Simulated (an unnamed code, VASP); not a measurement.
# One calculation of InPd, two programs

```
In Pd
1.0
     0.00000    2.61119    2.61119
     2.61119    0.00000    2.61119
     2.61119    2.61119    0.00000
In Pd
1 1
Direct
  0.00000 0.00000 0.00000
  0.50000 0.50000 0.50000
```

Change from the starting cell: species swapped into the PrS type (Fm-3m, No. 225).

Alike in both runs: task relaxation of cell and atoms; functional PBE; k mesh 6 × 6 × 6; occupations gaussian, width 0.1 eV; no spin polarisation.

```csv
,VASP,unnamed code
version,VASP 6.6.1,unnamed code
potentials or method,"VASP PAW PBE potentials, release 64 (In_d, Pd), cutoff 600 eV","scalar-relativistic, plane waves, PAW"
valence electrons in the cell,23,31
```

The unnamed code gave:

```
gap on the k mesh at the Fermi level, each at its own relaxed structure (eV) : none
relaxed volume (Å³/atom)                                                     : 20.68
relaxed length of the cell vector where the two differ most in proportion (Å)              : 3.882
```

Question: Which values does VASP return?

Answer: gap on the k mesh at the Fermi level, each at its own relaxed structure (eV): none; relaxed volume (Å³/atom): 20.79; relaxed length of the cell vector where the two differ most in proportion (Å): 3.888.

A gap of «none» marks a metal or a gap that the smearing closes. VASP's potentials hold 23 valence electrons a cell and the unnamed code's 31, so a difference there can come from the potentials and not from the codes.

Noted on VASP's run: the volume moved by over 15 %.

How long it took:

|  | VASP | unnamed code |
| --- | --- | --- |
| wall time | not given | 3.5 s |
| run on | 1 core | 1 thread |
| processor | Intel Xeon 8259CL | Arm Neoverse V2 |
| launch command | `mpirun -np 1 vasp_std > vasp.out` | `dft run input.yaml --threads 1 --pin off --max-ram 2048MiB --backend cpu --events-out ev --progress --plain --runs-dir out` |

Each run was timed once on a shared host, so it is rough. The unnamed code's time covers its whole relaxation, of 4 steps. The unnamed code was a development build.
